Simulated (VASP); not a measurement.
Set up this calculation in VASP 6.6.1, as the native input.

| Property | Result |
| --- | --- |
| Task | single point |
| Functional | r2SCAN |
| Potentials or basis | VASP PAW PBE potentials, release 64 (Cu) |
| Cutoff | 660 eV |
| k mesh | 14 × 14 × 7 |
| Occupations | methfessel-paxton, width 0.1 eV |
| Spin | no spin polarisation |
| Dipole correction | no |
| Further INCAR settings | ALGO = Normal; EDIFF = 1e-06; NBANDS = 18 |

Crystal: Cu.

```
Cu
1.0
     2.53410    0.00000    0.00000
    -1.26705    2.19459    0.00000
     0.00000    0.00000    4.11257
Cu
2
Direct
  0.33333 0.66667 0.25000
  0.66667 0.33333 0.75000
```

This isn't the form of Cu at room conditions, which is fcc.

One way to write it, as run:

POSCAR

```
Cu
1.0
    2.5340970000      0.0000000000      0.0000000000
   -1.2670480000      2.1945920000      0.0000000000
    0.0000000000      0.0000000000      4.1125710000
Cu
2
Direct
    0.3333333333      0.6666666667      0.2500000000
    0.6666666667      0.3333333333      0.7500000000
```

INCAR.step1

```
PREC     = Accurate       # precision mode
ENCUT    = 660            # plane-wave cutoff, eV
ISMEAR   = 1              # smearing method
SIGMA    = 0.1            # smearing width, eV
LREAL    = F              # projectors in reciprocal space
LASPH    = T              # aspherical terms in the spheres
NELM     = 120            # most SCF steps
NBANDS   = 18             # bands
GGA      = PE             # functional
ALGO     = Normal         # electronic algorithm
EDIFF    = 1E-5           # SCF threshold, eV
LWAVE    = T              # write WAVECAR
LCHARG   = F              # write CHGCAR
GGA_COMPAT= F
```

INCAR.step2

```
PREC     = Accurate       # precision mode
ENCUT    = 660            # plane-wave cutoff, eV
EDIFF    = 1E-6           # SCF threshold, eV
ISMEAR   = 1              # smearing method
SIGMA    = 0.1            # smearing width, eV
LREAL    = F              # projectors in reciprocal space
LASPH    = T              # aspherical terms in the spheres
NELM     = 120            # most SCF steps
ALGO     = Normal         # electronic algorithm
ISIF     = 2              # what is computed and relaxed
LWAVE    = F              # write WAVECAR
LCHARG   = F              # write CHGCAR
METAGGA  = R2SCAN         # meta-GGA
LMIXTAU  = T            
NBANDS   = 18             # bands
ISTART   = 1            
GGA_COMPAT= F
```

KPOINTS

```
regular mesh
0
Gamma
  14 14 7
```

Potentials or basis: VASP PAW PBE potentials, release 64 (Cu).

Launch:

```bash
$ cat potpaw_PBE.64/Cu/POTCAR > POTCAR
$ cp INCAR.step1 INCAR
$ mpirun -np 1 vasp_std > vasp.out
$ cp INCAR.step2 INCAR
$ mpirun -np 1 vasp_std > vasp.out
```

Results of the run:

| Item | Value |
| --- | --- |
| Pressure | 0.7 GPa |
| Band gap on the k mesh | zero (bands 11 and 12 overlap by 5.74 eV) |

Caveat: the PAW data sets were made with another functional, which shifts forces and pressure a little.

Run time: 4.9 min on 1 thread of Intel Xeon 8481C, with other jobs on the host, peak memory 0.19 GiB.
